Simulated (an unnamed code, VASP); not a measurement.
# Ge2Sb2Te5: VASP beside the unnamed code

INCAR

```
PREC = Accurate
ENCUT = 520
EDIFF = 1E-7
ISMEAR = 0
SIGMA = 0.03
LREAL = False
LASPH = True
NELM = 80
ALGO = Fast
ISIF = 2
LWAVE = False
LCHARG = True
GGA = PE
LELF = True
LVHAR = True
NBANDS = 44
```

The input KPOINTS:

```
regular mesh
0
Gamma
  9 9 2
```

The input POSCAR:

```
Ge2Sb2Te5
1.0
    4.0650000000      0.0000000000      0.0000000000
   -2.0325000000      3.5203932664      0.0000000000
    0.0000000000      0.0000000000     17.4837000000
Ge Sb Te
2 2 5
Direct
    0.0000000000      0.0000000000      0.3314713560
    0.0000000000      0.0000000000      0.6685286440
    0.3333333333      0.6666666667      0.1121550832
    0.6666666667      0.3333333333      0.8878449168
    0.0000000000      0.0000000000      0.0000000000
    0.3333333333      0.6666666667      0.7913602895
    0.6666666667      0.3333333333      0.2086397105
    0.3333333333      0.6666666667      0.4097504733
    0.6666666667      0.3333333333      0.5902495267
```

Input for the unnamed code:

```yaml
crystal:
  lattice:
    - [4.065, 0.0, 0.0]
    - [-2.0325, 3.5203932664, 0.0]
    - [0.0, 0.0, 17.4837]
  atoms:
    - { symbol: Ge, position: [0.0, 0.0, 0.331471356] }
    - { symbol: Ge, position: [0.0, 0.0, 0.668528644] }
    - { symbol: Sb, position: [0.3333333333, 0.6666666667, 0.1121550832] }
    - { symbol: Sb, position: [0.6666666667, 0.3333333333, 0.8878449168] }
    - { symbol: Te, position: [0.0, 0.0, 0.0] }
    - { symbol: Te, position: [0.3333333333, 0.6666666667, 0.7913602895] }
    - { symbol: Te, position: [0.6666666667, 0.3333333333, 0.2086397105] }
    - { symbol: Te, position: [0.3333333333, 0.6666666667, 0.4097504733] }
    - { symbol: Te, position: [0.6666666667, 0.3333333333, 0.5902495267] }
basis:
  ecutwfc: 420
kpoints:
  mp_grid: { grid: [9, 9, 2] }
hamiltonian:
  xc: pbe
  pseudopotentials: { kind: paw, paw: { folder: soft_1 } }
scf:
  occupations: { method: gaussian, width: 0.03 }
output:
  forces: true
  stress: true
  eigenvalues: true
```

Alike in both runs: task single point; functional PBE; k mesh 9 × 9 × 2; occupations gaussian, width 0.03 eV; no spin polarisation.

|  | VASP | unnamed code |
| --- | --- | --- |
| version | VASP 6.6.1 | unnamed code |
| potentials or method | VASP PAW PBE potentials, release 64 (Ge_d, Sb, Te) | scalar-relativistic, plane waves, PAW |
| plane-wave cutoff (eV) | 520 | 420 |
| valence electrons in the cell | 68 | 138 |

The unnamed code gave:

- gap on the k mesh at the Fermi level (eV): none
- pressure (GPa): 8.0
- traceless stress, the component that is largest in VASP (GPa): -0.55
- rms of the force components (eV/Å): 0.386

Q: Which values does VASP return?

A: gap on the k mesh at the Fermi level (eV): none; pressure (GPa): 8.0; traceless stress, the component that is largest in VASP (GPa): -0.55; rms of the force components (eV/Å): 0.400.

Atom by atom the forces differ by 0.016 eV/Å (rms over components). A gap of «none» marks a metal or a gap that the smearing closes. VASP's potentials hold 68 valence electrons a cell and the unnamed code's 138, so a difference there can come from the potentials and not from the codes.

Spin-orbit coupling is off throughout.

Run times:

- unnamed code: 23 s of wall time on 2 threads of an Arm Neoverse N1, started by `dft run input.yaml --threads 2 --pin off --max-ram 4096MiB --backend cpu --events-out ev --progress --plain --runs-dir out`.

Each run was timed once on a shared host, so it is rough. A run may also have computed things that aren't shown. The unnamed code was a development build. These times show the scale of the cost.
